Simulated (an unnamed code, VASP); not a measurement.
## One calculation of H, two programs

Contents of INCAR:

```
SYSTEM = H
  ALGO = Normal
  EDIFF = 1E-7
  EDIFFG = -0.01
  ENCUT = 1230
  GGA = PS
  GGA_COMPAT = .False.
  IBRION = 2
  ISIF = 3
  ISMEAR = -1
  LASPH = .True.
  LCHARG = .False.
  LREAL = .False.
  LWAVE = .False.
  NELM = 120
  NELMIN = 4
  NSW = 60
  PREC = Accurate
  SIGMA = 0.05
```

Contents of KPOINTS:

```
k-points
0
Gamma
  10 10 26
  0 0 0
```

File POSCAR:

```
H
1.0
    2.6496387389      0.0000000000      0.0000000000
    0.0000000000      2.6496387389      0.0000000000
    0.0000000000      0.0000000000      0.9804929200
H
1
Direct
    0.0000000000      0.0000000000      0.5000000000
```

File input.yaml:

```yaml
crystal:
  lattice:
    - [2.6496387389, 0.0, 0.0]
    - [0.0, 2.6496387389, 0.0]
    - [0.0, 0.0, 0.98049292]
  atoms:
    - { symbol: H, position: [0.0, 0.0, 0.5] }
hamiltonian:
  xc: pbesol
  pseudopotentials: { kind: paw }
kpoints:
  mp_grid: { grid: [10, 10, 26] }
scf:
  occupations: { method: fermi_dirac, width: 0.05 }
output:
  forces: true
  stress: true
  eigenvalues: true
relax:
  f_tol: 0.01
  max_steps: 40
  cell: { stress_tol: 0.05 }
```

Alike in both runs: task relaxation of cell and atoms; functional PBEsol; k mesh 10 × 10 × 26; occupations fermi-dirac, width 0.05 eV; no spin polarisation.

|  | VASP | unnamed code |
| --- | --- | --- |
| version | VASP 6.6.1 | unnamed code |
| potentials or method | VASP PAW PBE potentials, release 64 (H_h) | unnamed-code PAW |
| plane-wave cutoff (eV) | 1230 | 420 |
| valence electrons in the cell | 1 | 1 |

|  | VASP | unnamed code | unnamed code less VASP |
| --- | --- | --- | --- |
| relaxed volume (Å³/atom) | 9.59 | 10.26 | +0.669 |
| relaxed length of the cell vector where the two differ most in proportion (Å) | 3.112 | 3.218 | +0.1057 |

VASP's potentials were made for PBE, not for PBEsol. One of these differences is far larger than is usual between the two programs; its cause wasn't traced.

Noted on VASP's run: the volume moved by over 15 %. Noted on the unnamed code's run: the volume moved by over 15 %; the plane-wave basis is chosen anew once the cell has moved, so the energies of steps on either side of that aren't comparable.

Cost of the runs:

- unnamed code: 9.7 s of wall time on 2 threads of an Intel Xeon Platinum 8488C (Sapphire Rapids), started by `dft run input.yaml --threads 2 --pin off --max-ram 5632MiB --backend cpu --events-out ev --progress --plain --runs-dir out`.

Each run was timed once on a host shared with other jobs, which can slow it. The unnamed code's time covers its whole relaxation, of 14 steps. The unnamed code was a development build. These times show the scale of the cost.
